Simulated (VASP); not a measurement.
# Cd3Se2S (P6_3mc) in VASP: relaxation of cell and atoms with PBE

Aim: the relaxation of cell and atoms of Cd3Se2S with PBE.

Everything below comes from runs of VASP 6.6.1. Logs are shortened: lines on timing, memory, paths and dates and some standing lists are left out, and cuts for length are marked.

### Step 1. The cell of the first run

It takes space group P6_3mc (No. 186, hexagonal). Conventional cell: a = 4.160 Å, b = 4.160 Å, c = 20.297 Å, α = 90.00°, β = 90.00°, γ = 120.00°. Cd (site symmetry 3m) has 4 Se at 2.54 to 2.55 Å within 3.4 Å. Cd (site symmetry 3m) has 3 S at 2.54 Å and 1 Se at 2.55 Å within 3.4 Å. Cd (site symmetry 3m) has 3 Se at 2.54 Å and 1 S at 2.55 Å within 3.4 Å. Se (site symmetry 3m) has 4 Cd at 2.54 to 2.55 Å within 3.4 Å. Within 3.4 Å of Se (site symmetry 3m) lie 4 Cd at 2.54 to 2.55 Å. Within 3.4 Å of S (site symmetry 3m) lie 4 Cd at 2.54 to 2.55 Å.

### Step 2. Relaxation of cell and atoms, PBE

File INCAR:

```
ALGO = Normal ; EDIFF = 1E-6
EDIFFG = -0.04 ; ENCUT = 600
GGA = PE ; IBRION = 2
ISIF = 3 ; ISMEAR = 0
LASPH = T ; LCHARG = F
LREAL = F ; LWAVE = F
NELM = 80 ; NSW = 90
PREC = Accurate ; SIGMA = 0.1
```

File KPOINTS:

```
k-points
0
Gamma
  6 6 1
```

File POSCAR:

```
Cd3Se2S
1.0
    4.1602778100      0.0000000000      0.0000000000
   -2.0801389100      3.6029062700      0.0000000000
    0.0000000000      0.0000000000     20.2970885500
Cd Se S
6 4 2
Direct
    0.6666666700      0.3333333300      0.1667414500
    0.6666666700      0.3333333300      0.5000747800
    0.6666666700      0.3333333300      0.8334081200
    0.3333333300      0.6666666700      0.0000747800
    0.3333333300      0.6666666700      0.3334081200
    0.3333333300      0.6666666700      0.6667414500
    0.6666666700      0.3333333300      0.2922585400
    0.6666666700      0.3333333300      0.6255918700
    0.3333333300      0.6666666700      0.1255918700
    0.3333333300      0.6666666700      0.7922585400
    0.6666666700      0.3333333300      0.9589252100
    0.3333333300      0.6666666700      0.4589252100
```

Potentials or basis: VASP PAW PBE potentials, release 64 (Cd, Se, S).

Run with:

```
cat potpaw_PBE.64/Cd/POTCAR potpaw_PBE.64/Se/POTCAR potpaw_PBE.64/S/POTCAR > POTCAR
mpirun -np 1 vasp_std > vasp.out
```

OUTCAR:

```text
EDIFF = 1E-6
   EDIFFG = -0.04
   ENCUT = 600
   GGA = PE
   IBRION = 2
   ISIF = 3
   ISMEAR = 0
   LASPH = T
   LREAL = F
   NELM = 80
   NSW = 90
   PREC = Accurate

 ion  position               nearest neighbor table
   1  0.667  0.333  0.167-   9 2.54   9 2.54   9 2.54   7 2.55
   2  0.667  0.333  0.500-  12 2.54  12 2.54  12 2.54   8 2.55
   3  0.667  0.333  0.833-  10 2.54  10 2.54  10 2.54  11 2.55
   4  0.333  0.667  0.000-  11 2.54  11 2.54  11 2.54   9 2.55
   5  0.333  0.667  0.333-   7 2.54   7 2.54   7 2.54  12 2.55
   6  0.333  0.667  0.667-   8 2.54   8 2.54   8 2.54  10 2.55
   7  0.667  0.333  0.292-   5 2.54   5 2.54   5 2.54   1 2.55
   8  0.667  0.333  0.626-   6 2.54   6 2.54   6 2.54   2 2.55
   9  0.333  0.667  0.126-   1 2.54   1 2.54   1 2.54   4 2.55
  10  0.333  0.667  0.792-   3 2.54   3 2.54   3 2.54   6 2.55
  11  0.667  0.333  0.959-   4 2.54   4 2.54   4 2.54   3 2.55
  12  0.333  0.667  0.459-   2 2.54   2 2.54   2 2.54   5 2.55

  LATTYP: Found a hexagonal cell.
 ALAT       =     4.1602778100
 C/A-ratio  =     4.8787820134

  Lattice vectors:

 A1 = (   4.1602778100,   0.0000000000,   0.0000000000)
 A2 = (  -2.0801389100,   3.6029062700,   0.0000000000)
 A3 = (   0.0000000000,   0.0000000000,  20.2970885500)

Analysis of symmetry for initial positions (statically):
=====================================================================
 Subroutine PRICEL returns:
 Original cell was already a primitive cell.

 Routine SETGRP: Setting up the symmetry group for a
 hexagonal supercell.

 Subroutine GETGRP returns: Found 12 space group operations
 (whereof  6 operations were pure point group operations)
 out of a pool of 24 trial point group operations.

The static configuration has the point symmetry C_3v.
 The point group associated with its full space group is C_6v.

Analysis of symmetry for dynamics (positions and initial velocities):
=====================================================================
 Subroutine PRICEL returns:
 Original cell was already a primitive cell.

 Routine SETGRP: Setting up the symmetry group for a
 hexagonal supercell.

 Subroutine GETGRP returns: Found 12 space group operations
 (whereof  6 operations were pure point group operations)
 out of a pool of 24 trial point group operations.

The dynamic configuration has the point symmetry C_3v.
 The point group associated with its full space group is C_6v.

 Subroutine INISYM returns: Found 12 space group operations
 (whereof  6 operations are pure point group operations),
 and found     1 'primitive' translations

----------------------------------------------------------------------------------------

                                     Primitive cell

  volume of cell :     304.2349

  direct lattice vectors                    reciprocal lattice vectors
     4.160277810  0.000000000  0.000000000     0.240368563  0.138776855  0.000000000
    -2.080138910  3.602906270  0.000000000     0.000000000  0.277553709  0.000000000
     0.000000000  0.000000000 20.297088550     0.000000000  0.000000000  0.049268150

  length of vectors
     4.160277810  4.160277812 20.297088550     0.277553710  0.277553709  0.049268150

  position of ions in fractional coordinates (direct lattice)
     0.666666670  0.333333330  0.166741450
     0.666666670  0.333333330  0.500074780
     0.666666670  0.333333330  0.833408120
     0.333333330  0.666666670  0.000074780
     0.333333330  0.666666670  0.333408120
     0.333333330  0.666666670  0.666741450
     0.666666670  0.333333330  0.292258540
     0.666666670  0.333333330  0.625591870
     0.333333330  0.666666670  0.125591870
     0.333333330  0.666666670  0.792258540
     0.666666670  0.333333330  0.958925210
     0.333333330  0.666666670  0.458925210

  ion indices of the primitive-cell ions
   primitive index   ion index
                 1           1
                 2           2
                 3           3
                 4           4
                 5           5
                 6           6
                 7           7
                 8           8
                 9           9
                10          10
                11          11
                12          12

----------------------------------------------------------------------------------------

 KPOINTS: k-points

Automatic generation of k-mesh.
 Grid dimensions read from file:
 generate k-points for:    6    6    1

 Generating k-lattice:

  Cartesian coordinates                     Fractional coordinates (reciprocal lattice)
     0.040061427  0.023129476  0.000000000     0.166666667  0.000000000  0.000000000
     0.000000000  0.046258952  0.000000000     0.000000000  0.166666667  0.000000000
     0.000000000  0.000000000  0.049268150     0.000000000  0.000000000  1.000000000

  Length of vectors
     0.046258952  0.046258952  0.049268150

  Shift w.r.t. Gamma in fractional coordinates (k-lattice)
     0.000000000  0.000000000  0.000000000

 Subroutine IBZKPT returns following result:
 ===========================================

 Found      7 irreducible k-points:

 Following reciprocal coordinates:
            Coordinates               Weight
  0.000000  0.000000  0.000000      1.000000
  0.166667  0.000000  0.000000      6.000000
  0.333333  0.000000  0.000000      6.000000
  0.500000  0.000000  0.000000      3.000000
  0.166667  0.166667  0.000000      6.000000
  0.333333  0.166667  0.000000     12.000000
  0.333333  0.333333  0.000000      2.000000
   k-points           NKPTS =      7   k-points in BZ     NKDIM =      7   number of bands    NBANDS=     64
   number of dos      NEDOS =    301   number of ions     NIONS =     12
   total plane-waves  NPLWV = 209952
   dimension x,y,z NGX =    36 NGY =   36 NGZ =  162
   dimension x,y,z NGXF=    72 NGYF=   72 NGZF=  324
   ions per type =               6   4   2
   NGX,Y,Z   is equivalent  to a cutoff of  14.39, 14.39, 13.27 a.u.
   NGXF,Y,Z  is equivalent  to a cutoff of  28.77, 28.77, 26.54 a.u.
 SYSTEM =  unknown system
   PREC   = accura    normal or accurate (medium, high low for compatibility)
   ISTART =      0    job   : 0-new  1-cont  2-samecut
   ICHARG =      2    charge: 1-file 2-atom 10-const
   ISPIN  =      1    spin polarized calculation?
   LNONCOLLINEAR =      F non collinear calculations
   LSORBIT =      F    spin-orbit coupling
   LASPH  =      T    aspherical Exc in radial PAW
   ENCUT  =  600.0 eV  44.10 Ry    6.64 a.u.   8.31  8.31 40.54*2*pi/ulx,y,z
   NELM   =     80;   NELMIN=  2; NELMDL= -5     # of ELM steps
   EDIFF  = 0.1E-05   stopping-criterion for ELM
   LREAL  =      F    real-space projection
   EDIFFG = -.4E-01   stopping-criterion for IOM
   NSW    =     90    number of steps for IOM
   IBRION =      2    ionic relax: 0-MD 1-quasi-New 2-CG
   NFREE  =      1    steps in history (QN), initial steepest desc. (CG)
   ISIF   =      3    stress and relaxation
   ISYM   =      2    0-nonsym 1-usesym 2-fastsym
   POTIM  = 0.5000    time-step for ionic-motion
   TEBEG  =    0.0;   TEEND  =   0.0 temperature during run
   PSTRESS=    0.0 pullay stress
   NELECT =     108.0000    total number of electrons
   NUPDOWN=      -1.0000    fix difference up-down
   EMIN   =  10.00;   EMAX   =-10.00  energy-range for DOS
   EFERMI =   0.00;   METHOD = LEGACY
   ISMEAR =     0;   SIGMA  =   0.10  broadening in eV -4-tet -1-fermi 0-gaus
   EFERMI_NEDOS =   21; number of points for ismear=-14 and -15
   IALGO  =     38    algorithm
   IMIX   =      4    mixing-type and parameters
     AMIX     =   0.40;   BMIX     =  1.00
     AMIX_MAG =   1.60;   BMIX_MAG =  1.00
  volume/ion in A,a.u.               =      25.35       171.09
  Fermi-wavevector in a.u.,A,eV,Ry     =   1.159168  2.190510 18.281748  1.343671
  Thomas-Fermi vector in A             =   2.295763
   LORBIT       =      0    0 simple, 1 ext, 2 COOP (PROOUT), +10 PAW based schemes
   GGA     = PE    functional components
   LHFCALC =     F    Hartree Fock is set to
   AEXX    =    0.0000 exact exchange contribution
   IVDW    =     0    specifies the selected vdW correction
   LEPSILON=     F    determine dielectric tensor
   LRPA    =     F    only Hartree local field effects (RPA)
 conjugate gradient relaxation of ions
 non-spin polarized calculation
 Gauss-broadening in eV      SIGMA  =   0.10
  energy-cutoff  :      600.00
  volume of cell :      304.23
 maximum number of plane-waves:     10187
 NGX is ok and might be reduce to    36

--------------------------------------- Ionic step        1  -------------------------------------------

 number of electron     108.0000032 magnetization

 Free energy of the ion-electron system (eV)
  ---------------------------------------------------
  ext. energy  EPLUGINS =         0.00000000
  ---------------------------------------------------
  free energy    TOTEN  =       -33.20903795 eV

  energy without entropy =      -33.20903795  energy(sigma->0) =      -33.20903795

------------------------ aborting loop because EDIFF is reached ----------------------------------------

  FORCE on cell =-STRESS in cart. coord.  units (eV):
  Direction    XX          YY          ZZ          XY          YZ          ZX
  --------------------------------------------------------------------------------------
  -------------------------------------------------------------------------------------
  Total       14.7936346     14.7936346     14.9430075     -0.0000000      0.0000000      0.0000000
  in kB       77.9069902     77.9069902     78.6936255     -0.0000001      0.0000000      0.0000000
  external PRESSURE =      78.1692020 kB  Pullay stress =       0.0000000 kB

 VOLUME and BASIS-vectors are now :
 -----------------------------------------------------------------------------
  energy-cutoff  :      600.00
  volume of cell :      304.23
      direct lattice vectors                 reciprocal lattice vectors
     4.160277810  0.000000000  0.000000000     0.240368563  0.138776855  0.000000000
    -2.080138910  3.602906270  0.000000000     0.000000000  0.277553709  0.000000000
     0.000000000  0.000000000 20.297088550     0.000000000  0.000000000  0.049268150
[... 326 lines left out ...]
      2.16373      1.24923     10.50039         0.000000      0.000000      0.018704
      2.16373      1.24923     17.75189         0.000000     -0.000000     -0.013135
     -0.00000      2.49846     21.09193        -0.000000      0.000000      0.018704
     -0.00000      2.49846      7.16035        -0.000000      0.000000     -0.013135
     -0.00000      2.49846     14.12581         0.000000      0.000000      0.016860
      2.16373      1.24923      6.22069         0.000000     -0.000000      0.018622
      2.16373      1.24923     13.20228        -0.000000      0.000000     -0.071854
     -0.00000      2.49846      2.61073         0.000000     -0.000000     -0.071854
     -0.00000      2.49846     16.81224         0.000000      0.000000      0.018622
      2.16373      1.24923     20.32578         0.000000     -0.000000      0.030802
     -0.00000      2.49846      9.73424        -0.000000      0.000000      0.030802
 -----------------------------------------------------------------------------------
    total drift:                                0.000009     -0.000006     -0.000478

  FREE ENERGIE OF THE ION-ELECTRON SYSTEM (eV)
  ---------------------------------------------------
  free  energy   TOTEN  =       -34.1797730877 eV

  energy  without entropy=      -34.1797725940  energy(sigma->0) =      -34.17977284

--------------------------------------- Ionic step        9  -------------------------------------------

 number of electron     107.9999987 magnetization

 Free energy of the ion-electron system (eV)
  ---------------------------------------------------
  ext. energy  EPLUGINS =         0.00000000
  ---------------------------------------------------
  free energy    TOTEN  =       -34.18049624 eV

  energy without entropy =      -34.18049577  energy(sigma->0) =      -34.18049600

 E-fermi :   1.0019     XC(G=0):  -8.7003

 val. band max:        0.6939030104   @ k =   0.0000   0.0000   0.0000
 cond. band min:       1.2988553206   @ k =   0.0000   0.0000   0.0000
 fundamental gap:      0.6049523103
 Fermi energy:         1.0018559273

 k-point     1 :       0.0000    0.0000    0.0000
  band No.  band energies     occupation
      1     -11.5998      2.00000
      2     -11.5323      2.00000
      3     -11.4912      2.00000
      4     -11.3668      2.00000
      5     -11.2992      2.00000
      6     -11.2433      2.00000
[... 480 lines left out ...]
 POSITION                                       TOTAL-FORCE (eV/Angst)
 -----------------------------------------------------------------------------------
      2.16292      1.24876      3.53697         0.000000     -0.000000      0.009050
      2.16292      1.24876     10.50325         0.000000     -0.000000      0.012211
      2.16292      1.24876     17.76036         0.000000     -0.000000      0.016459
     -0.00000      2.49752     21.09956         0.000000      0.000000      0.012211
     -0.00000      2.49752      7.16405         0.000000      0.000000      0.016459
     -0.00000      2.49752     14.13328        -0.000000      0.000000      0.009050
      2.16292      1.24876      6.22719         0.000000     -0.000000     -0.009399
      2.16292      1.24876     13.20025        -0.000000      0.000000     -0.017465
     -0.00000      2.49752      2.60394         0.000000     -0.000000     -0.017465
     -0.00000      2.49752     16.82350         0.000000      0.000000     -0.009399
      2.16292      1.24876     20.33945        -0.000000      0.000000     -0.010856
     -0.00000      2.49752      9.74314        -0.000000      0.000000     -0.010856
 -----------------------------------------------------------------------------------
    total drift:                                0.000009     -0.000006     -0.000841

  FREE ENERGIE OF THE ION-ELECTRON SYSTEM (eV)
  ---------------------------------------------------
  free  energy   TOTEN  =       -34.1804962362 eV

  energy  without entropy=      -34.1804957656  energy(sigma->0) =      -34.18049600

 reached required accuracy - stopping structural energy minimisation
```

Wall time 28 min (1 thread of Intel Xeon 8481C, shared host); peak memory 0.6 GiB.

Results:

```yaml
Free_energy: -34.1805 eV
Relaxed_volume: 28.62 Å³/atom
Relaxed_cell: a = 4.326 Å, b = 4.326 Å, c = 21.193 Å, α = 90.00°, β = 90.00°, γ = 120.00°
Space_group_after_relaxing_to_0.1_Å: P6_3mc (No. 186)
Energy_gained_by_relaxing: 81.0 meV/atom
Ionic_steps: 9
Pressure_after_relaxing: 0.0 GPa
Largest_force_after_relaxing: 0.017 eV/Å
Band_gap_on_the_k_mesh: 0.60 eV
```

Forces on the atoms (eV/Å):
```
Cd   0.000  0.000  0.009
Cd   0.000  0.000  0.012
Cd   0.000  0.000  0.016
Cd   0.000  0.000  0.012
Cd   0.000  0.000  0.016
Cd   0.000  0.000  0.009
Se   0.000  0.000 -0.009
Se   0.000  0.000 -0.017
Se   0.000  0.000 -0.017
Se   0.000  0.000 -0.009
S    0.000  0.000 -0.011
S    0.000  0.000 -0.011
```

Stress tensor (GPa, compression positive):
```
 0.04  0.00  0.00
 0.00  0.04  0.00
 0.00  0.00 -0.05
```

Step by step:
```tsv
step	energy change (eV)	largest force (eV/Å)	pressure (GPa)	volume (Å³)
1	0.0000	0.6662	7.82	304.23
2	-0.8006	0.2492	-2.11	362.01
3	-0.9128	0.3387	-0.08	344.84
4	-0.9127	0.3338	-0.20	345.69
5	-0.9327	0.2528	-0.15	345.27
6	-0.9633	0.1832	-0.03	343.99
7	-0.9639	0.1880	0.00	343.77
8	-0.9707	0.0719	0.00	343.55
9	-0.9715	0.0175	0.01	343.44
```

Final structure:
```
Cd Se S
1.0
     4.32584    0.00000    0.00000
    -2.16292    3.74628    0.00000
     0.00000    0.00000   21.19262
Cd Se S
6 4 2
Direct
  0.66667 0.33333 0.16690
  0.66667 0.33333 0.49561
  0.66667 0.33333 0.83804
  0.33333 0.66667 0.99561
  0.33333 0.66667 0.33804
  0.33333 0.66667 0.66690
  0.66667 0.33333 0.29384
  0.66667 0.33333 0.62287
  0.33333 0.66667 0.12287
  0.33333 0.66667 0.79384
  0.66667 0.33333 0.95974
  0.33333 0.66667 0.45974
```

Levels at points of the mesh, in eV from the valence-band top:
```
           k point  band 51  band 52  band 53  band 54  band 55  band 56  band 57  band 58
(0.00, 0.00, 0.00)    -0.08    -0.08     0.00     0.00     0.60     1.82     2.00     2.25
(0.50, 0.00, 0.00)    -1.11    -1.01    -0.88    -0.71     2.73     2.77     3.13     3.30
```

Caveat: semilocal functionals underestimate gaps, and a narrow one can read as zero.
